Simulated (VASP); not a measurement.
# Sc4SiS2 (P4/mmm) in VASP: further runs

The runs below take Sc4SiS2 through relaxation of cell and atoms, single point, with PBE.

Everything below comes from runs of VASP 6.6.1. Logs are shortened: lines on timing, memory, paths and dates and some standing lists are left out, and cuts for length are marked.

## (1) The cell of the first run

Symmetry: P4/mmm, No. 123, tetragonal system. The conventional cell has a = 5.060 Å, b = 5.060 Å, c = 5.060 Å, α = 90.00°, β = 90.00°, γ = 90.00°. Sc (site symmetry 4/mmm) has 2 Si at 2.53 Å and 4 S at 2.53 Å within 3.3 Å. Sc (site symmetry 4/mmm) has 4 S at 2.53 Å within 3.3 Å. Sc (site symmetry mmm) has 2 Si at 2.53 Å and 2 S at 2.53 Å within 3.3 Å. Si (site symmetry 4/mmm) has 6 Sc at 2.53 Å within 3.3 Å. Within 3.3 Å of S (site symmetry mmm) lie 6 Sc at 2.53 Å.

## (2) Relaxation of cell and atoms, PBE

File INCAR:

```
SYSTEM = Sc4SiS2
PREC = Accurate ; ENCUT = 500
EDIFF = 1E-7 ; ISMEAR = 0
SIGMA = 0.2 ; LREAL = .False.
LASPH = .True. ; NELM = 120
ALGO = Normal ; ISIF = 3
LWAVE = .False. ; LCHARG = .False.
GGA = PE ; IBRION = 2
NSW = 36 ; EDIFFG = -0.08
GGA_COMPAT = .False. ; NELMIN = 4
```

File KPOINTS:

```
Automatic mesh
0
Gamma
  3 3 3
  0 0 0
```

File POSCAR:

```
Sc4SiS2
1.0
    5.0600000000      0.0000000000      0.0000000000
    0.0000000000      5.0600000000      0.0000000000
    0.0000000000      0.0000000000      5.0600000000
Sc Si S
4 1 2
Direct
    0.0000000000      0.0000000000      0.0000000000
    0.5000000000      0.5000000000      0.0000000000
    0.0000000000      0.5000000000      0.5000000000
    0.5000000000      0.0000000000      0.5000000000
    0.0000000000      0.0000000000      0.5000000000
    0.0000000000      0.5000000000      0.0000000000
    0.5000000000      0.0000000000      0.0000000000
```

Potentials or basis: VASP PAW PBE potentials, release 64 (Sc_sv, Si, S).

Command:

```bash
cat potpaw_PBE.64/Sc_sv/POTCAR potpaw_PBE.64/Si/POTCAR potpaw_PBE.64/S/POTCAR > POTCAR
mpirun -np 1 vasp_std > vasp.out
```

OUTCAR:

```text
SYSTEM = Sc4SiS2
   PREC = Accurate
   ENCUT = 500
   EDIFF = 1E-7
   ISMEAR = 0
   LREAL = .False.
   LASPH = .True.
   NELM = 120
   ISIF = 3
   GGA = PE
   IBRION = 2
   NSW = 36
   EDIFFG = -0.08
   NELMIN = 4

 ion  position               nearest neighbor table
   1  0.000  0.000  0.000-   5 2.53   6 2.53   7 2.53   5 2.53   6 2.53   7 2.53
   2  0.500  0.500  0.000-   6 2.53   7 2.53   7 2.53   6 2.53
   3  0.000  0.500  0.500-   5 2.53   6 2.53   6 2.53   5 2.53
   4  0.500  0.000  0.500-   5 2.53   7 2.53   7 2.53   5 2.53
   5  0.000  0.000  0.500-   1 2.53   3 2.53   4 2.53   1 2.53   3 2.53   4 2.53
   6  0.000  0.500  0.000-   1 2.53   2 2.53   3 2.53   3 2.53   1 2.53   2 2.53
   7  0.500  0.000  0.000-   1 2.53   2 2.53   4 2.53   4 2.53   2 2.53   1 2.53

  LATTYP: Found a simple cubic cell.
 ALAT       =     5.0600000000

  Lattice vectors:

 A1 = (   5.0600000000,   0.0000000000,   0.0000000000)
 A2 = (   0.0000000000,   5.0600000000,   0.0000000000)
 A3 = (   0.0000000000,   0.0000000000,   5.0600000000)

Analysis of symmetry for initial positions (statically):
=====================================================================
 Subroutine PRICEL returns:
 Original cell was already a primitive cell.

 Routine SETGRP: Setting up the symmetry group for a
 simple cubic supercell.

 Subroutine GETGRP returns: Found 16 space group operations
 (whereof 16 operations were pure point group operations)
 out of a pool of 48 trial point group operations.

The static configuration has the point symmetry D_4h.

Analysis of symmetry for dynamics (positions and initial velocities):
=====================================================================
 Subroutine PRICEL returns:
 Original cell was already a primitive cell.

 Routine SETGRP: Setting up the symmetry group for a
 simple cubic supercell.

 Subroutine GETGRP returns: Found 16 space group operations
 (whereof 16 operations were pure point group operations)
 out of a pool of 48 trial point group operations.

The dynamic configuration has the point symmetry D_4h.

 Subroutine INISYM returns: Found 16 space group operations
 (whereof 16 operations are pure point group operations),
 and found     1 'primitive' translations

----------------------------------------------------------------------------------------

                                     Primitive cell

  volume of cell :     129.5542

  direct lattice vectors                    reciprocal lattice vectors
     5.060000000  0.000000000  0.000000000     0.197628458  0.000000000  0.000000000
     0.000000000  5.060000000  0.000000000     0.000000000  0.197628458  0.000000000
     0.000000000  0.000000000  5.060000000     0.000000000  0.000000000  0.197628458

  length of vectors
     5.060000000  5.060000000  5.060000000     0.197628458  0.197628458  0.197628458

  position of ions in fractional coordinates (direct lattice)
     0.000000000  0.000000000  0.000000000
     0.500000000  0.500000000  0.000000000
     0.000000000  0.500000000  0.500000000
     0.500000000  0.000000000  0.500000000
     0.000000000  0.000000000  0.500000000
     0.000000000  0.500000000  0.000000000
     0.500000000  0.000000000  0.000000000

  ion indices of the primitive-cell ions
   primitive index   ion index
                 1           1
                 2           2
                 3           3
                 4           4
                 5           5
                 6           6
                 7           7

----------------------------------------------------------------------------------------

 KPOINTS: Automatic mesh

Automatic generation of k-mesh.
 Grid dimensions read from file:
 generate k-points for:    3    3    3

 Generating k-lattice:

  Cartesian coordinates                     Fractional coordinates (reciprocal lattice)
     0.065876153  0.000000000  0.000000000     0.333333333  0.000000000  0.000000000
     0.000000000  0.065876153  0.000000000     0.000000000  0.333333333  0.000000000
     0.000000000  0.000000000  0.065876153     0.000000000  0.000000000  0.333333333

  Length of vectors
     0.065876153  0.065876153  0.065876153

  Shift w.r.t. Gamma in fractional coordinates (k-lattice)
     0.000000000  0.000000000  0.000000000

 Subroutine IBZKPT returns following result:
 ===========================================

 Found      6 irreducible k-points:

 Following reciprocal coordinates:
            Coordinates               Weight
  0.000000  0.000000  0.000000      1.000000
  0.333333  0.000000  0.000000      4.000000
  0.000000  0.000000  0.333333      2.000000
  0.333333  0.333333  0.000000      4.000000
  0.000000  0.333333  0.333333      8.000000
  0.333333  0.333333  0.333333      8.000000
   k-points           NKPTS =      6   k-points in BZ     NKDIM =      6   number of bands    NBANDS=     36
   number of dos      NEDOS =    301   number of ions     NIONS =      7
   total plane-waves  NPLWV =  64000
   dimension x,y,z NGX =    40 NGY =   40 NGZ =   40
   dimension x,y,z NGXF=    80 NGYF=   80 NGZF=   80
   ions per type =               4   1   2
   NGX,Y,Z   is equivalent  to a cutoff of  13.14, 13.14, 13.14 a.u.
   NGXF,Y,Z  is equivalent  to a cutoff of  26.28, 26.28, 26.28 a.u.
 SYSTEM =  Sc4SiS2
   PREC   = accura    normal or accurate (medium, high low for compatibility)
   ISTART =      0    job   : 0-new  1-cont  2-samecut
   ICHARG =      2    charge: 1-file 2-atom 10-const
   ISPIN  =      1    spin polarized calculation?
   LNONCOLLINEAR =      F non collinear calculations
   LSORBIT =      F    spin-orbit coupling
   LASPH  =      T    aspherical Exc in radial PAW
   ENCUT  =  500.0 eV  36.75 Ry    6.06 a.u.   9.23  9.23  9.23*2*pi/ulx,y,z
   NELM   =    120;   NELMIN=  4; NELMDL= -5     # of ELM steps
   EDIFF  = 0.1E-06   stopping-criterion for ELM
   LREAL  =      F    real-space projection
   EDIFFG = -.8E-01   stopping-criterion for IOM
   NSW    =     36    number of steps for IOM
   IBRION =      2    ionic relax: 0-MD 1-quasi-New 2-CG
   NFREE  =      1    steps in history (QN), initial steepest desc. (CG)
   ISIF   =      3    stress and relaxation
   ISYM   =      2    0-nonsym 1-usesym 2-fastsym
   POTIM  = 0.5000    time-step for ionic-motion
   TEBEG  =    0.0;   TEEND  =   0.0 temperature during run
   PSTRESS=    0.0 pullay stress
   NELECT =      60.0000    total number of electrons
   NUPDOWN=      -1.0000    fix difference up-down
   EMIN   =  10.00;   EMAX   =-10.00  energy-range for DOS
   EFERMI =   0.00;   METHOD = LEGACY
   ISMEAR =     0;   SIGMA  =   0.20  broadening in eV -4-tet -1-fermi 0-gaus
   EFERMI_NEDOS =   21; number of points for ismear=-14 and -15
   IALGO  =     38    algorithm
   IMIX   =      4    mixing-type and parameters
     AMIX     =   0.40;   BMIX     =  1.00
     AMIX_MAG =   1.60;   BMIX_MAG =  1.00
  volume/ion in A,a.u.               =      18.51       124.90
  Fermi-wavevector in a.u.,A,eV,Ry     =   1.266606  2.393537 21.827687  1.604290
  Thomas-Fermi vector in A             =   2.399797
   LORBIT       =      0    0 simple, 1 ext, 2 COOP (PROOUT), +10 PAW based schemes
   GGA     = PE    functional components
   LHFCALC =     F    Hartree Fock is set to
   AEXX    =    0.0000 exact exchange contribution
   IVDW    =     0    specifies the selected vdW correction
   LEPSILON=     F    determine dielectric tensor
   LRPA    =     F    only Hartree local field effects (RPA)
 conjugate gradient relaxation of ions
 non-spin polarized calculation
 Gauss-broadening in eV      SIGMA  =   0.20
  energy-cutoff  :      500.00
  volume of cell :      129.55
 maximum number of plane-waves:      3295
 NGX is ok and might be reduce to    40

--------------------------------------- Ionic step        1  -------------------------------------------

 number of electron      60.0000024 magnetization

 Free energy of the ion-electron system (eV)
  ---------------------------------------------------
  ext. energy  EPLUGINS =         0.00000000
  ---------------------------------------------------
  free energy    TOTEN  =       -46.83355150 eV

  energy without entropy =      -46.75854604  energy(sigma->0) =      -46.79604877

------------------------ aborting loop because EDIFF is reached ----------------------------------------

  FORCE on cell =-STRESS in cart. coord.  units (eV):
  Direction    XX          YY          ZZ          XY          YZ          ZX
  --------------------------------------------------------------------------------------
  -------------------------------------------------------------------------------------
  Total        8.1560803      8.1560803      7.6546812      0.0000000      0.0000000      0.0000000
  in kB      100.8650070    100.8650070     94.6642803      0.0000000      0.0000000      0.0000000
  external PRESSURE =      98.7980981 kB  Pullay stress =       0.0000000 kB
[... 26 lines left out ...]
  energy  without entropy=      -46.7585460383  energy(sigma->0) =      -46.79604877

--------------------------------------- Ionic step        2  -------------------------------------------

 number of electron      60.0000032 magnetization

 E-fermi :   5.1527     XC(G=0):  -9.8962

 val. band max:        4.8881989750   @ k =   0.3333   0.3333   0.0000
 cond. band min:       5.1601344605   @ k =   0.3333   0.3333   0.3333
 fundamental gap:      0.2719354855
 Fermi energy:         5.1526612678

 k-point     1 :       0.0000    0.0000    0.0000
  band No.  band energies     occupation
      1     -45.4289      2.00000
      2     -45.0676      2.00000
      3     -44.8298      2.00000
      4     -44.8240      2.00000
      5     -24.1253      2.00000
      6     -24.1253      2.00000
[... 261 lines left out ...]
  energy  without entropy=      -47.0059604050  energy(sigma->0) =      -47.04680643

--------------------------------------- Ionic step        3  -------------------------------------------

 number of electron      59.9999990 magnetization

 Free energy of the ion-electron system (eV)
  ---------------------------------------------------
  ext. energy  EPLUGINS =         0.00000000
  ---------------------------------------------------
  free energy    TOTEN  =       -47.21941270 eV

  energy without entropy =      -47.14274930  energy(sigma->0) =      -47.18108100

 E-fermi :   5.6025     XC(G=0): -10.1568

 val. band max:        5.5847676721   @ k =   0.3333   0.0000   0.0000
 cond. band min:       5.6159181681   @ k =   0.3333   0.3333   0.3333
 fundamental gap:      0.0311504960
 Fermi energy:         5.6024883476

 k-point     1 :       0.0000    0.0000    0.0000
  band No.  band energies     occupation
      1     -44.8100      2.00000
      2     -44.4022      2.00000
      3     -44.1692      2.00000
      4     -44.1613      2.00000
      5     -23.5304      2.00000
      6     -23.5304      2.00000
[... 257 lines left out ...]
  FREE ENERGIE OF THE ION-ELECTRON SYSTEM (eV)
  ---------------------------------------------------
  free  energy   TOTEN  =       -47.2194127014 eV

  energy  without entropy=      -47.1427492989  energy(sigma->0) =      -47.18108100

 reached required accuracy - stopping structural energy minimisation
```

It took 1.9 min on 1 thread of Intel Xeon (Emerald Rapids), shared host; peak memory 0.25 GiB.

What came out:

| Quantity | Value |
| --- | --- |
| Free energy | -47.2194 eV |
| Relaxed volume | 20.45 Å³/atom |
| Relaxed cell | a = 5.235 Å, b = 5.235 Å, c = 5.224 Å, α = 90.00°, β = 90.00°, γ = 90.00° |
| Space group after relaxing (to 0.1 Å) | P4/mmm (No. 123) |
| Energy gained by relaxing | 55.1 meV/atom |
| Ionic steps | 3 |
| Pressure after relaxing | 0.0 GPa |
| Band gap on the k mesh | zero (bands 30 and 31 overlap by 0.24 eV) |

Stress tensor (GPa, compression positive):
```
-0.10  0.00  0.00
 0.00 -0.10  0.00
 0.00  0.00  0.17
```

The path:
| step | energy change (eV) | largest force (eV/Å) | pressure (GPa) | volume (Å³) |
| --- | --- | --- | --- | --- |
| 1 | 0.0000 | 0.0000 | 9.88 | 129.55 |
| 2 | -0.2541 | 0.0000 | -4.43 | 152.15 |
| 3 | -0.3859 | 0.0000 | -0.01 | 143.14 |

Final structure:
```yaml
crystal:
  lattice:
    - [5.23457, 0.00000, 0.00000]
    - [0.00000, 5.23457, 0.00000]
    - [0.00000, 0.00000, 5.22384]
  atoms:
    - { symbol: Sc, position: [0.00000, 0.00000, 0.00000] }
    - { symbol: Sc, position: [0.50000, 0.50000, 0.00000] }
    - { symbol: Sc, position: [0.00000, 0.50000, 0.50000] }
    - { symbol: Sc, position: [0.50000, 0.00000, 0.50000] }
    - { symbol: Si, position: [0.00000, 0.00000, 0.50000] }
    - { symbol: S, position: [0.00000, 0.50000, 0.00000] }
    - { symbol: S, position: [0.50000, 0.00000, 0.00000] }
```

Caveat: the k points lie up to 0.40 Å⁻¹ apart in the final cell.

## (3) Single point, PBE

This run uses another cell than the first one, of 20.52 Å³/atom.

File INCAR:

```
SYSTEM = Sc4SiS2
ALGO     = Normal         ! electronic algorithm
EDIFF    = 1E-6           ! SCF threshold, eV
ENCUT    = 500            ! plane-wave cutoff, eV
GGA      = PE             ! functional
GGA_COMPAT= .False.      
ISIF     = 2              ! what is computed and relaxed
ISMEAR   = 0              ! smearing method
LASPH    = .True.         ! aspherical terms in the spheres
LCHARG   = .True.         ! write CHGCAR
LELF     = .True.         ! ELF
LREAL    = .False.        ! projectors in reciprocal space
LVHAR    = .True.       
LWAVE    = .False.        ! write WAVECAR
NBANDS   = 39             ! bands
NELM     = 120            ! most SCF steps
PREC     = Accurate       ! precision mode
SIGMA    = 0.2            ! smearing width, eV
```

File KPOINTS:

```
k-points
0
Gamma
  3 3 3
  0 0 0
```

Changes to POSCAR since step 2:

```diff
@@ -2,5 +2,5 @@
 1.0
-    5.0600000000      0.0000000000      0.0000000000
-    0.0000000000      5.0600000000      0.0000000000
-    0.0000000000      0.0000000000      5.0600000000
+    5.2411688918      0.0000000000      0.0000000000
+    0.0000000000      5.2411688918      0.0000000000
+    0.0000000000      0.0000000000      5.2298335200
 Sc Si S
```

Potentials or basis: VASP PAW PBE potentials, release 64 (Sc_sv, Si, S).

Command:

```bash
cat potpaw_PBE.64/Sc_sv/POTCAR potpaw_PBE.64/Si/POTCAR potpaw_PBE.64/S/POTCAR > POTCAR
mpirun -np 1 vasp_std > vasp.out
```

Wall time 41 s (1 thread of Intel Xeon (Emerald Rapids), shared host); peak memory 0.24 GiB.

The run converged. Its results:

```
Free energy            : -47.2260 eV
Pressure               : -0.3 GPa
Band gap on the k mesh : zero (bands 30 and 31 overlap by 0.25 eV)
```

Stress tensor (GPa, compression positive):
```
-0.41  0.00  0.00
 0.00 -0.41  0.00
 0.00  0.00 -0.11
```

Levels at points of the mesh, in eV from the Fermi level:
```
           k point  band 27  band 28  band 29  band 30  band 31  band 32  band 33  band 34
(0.00, 0.00, 0.00)    -1.41    -1.28    -1.28    -0.24    -0.24     0.28     0.47     0.47
```

Caveat: the k points lie up to 0.40 Å⁻¹ apart.

The gap in the log of VASP goes by the Fermi energy; the results here count the filled bands.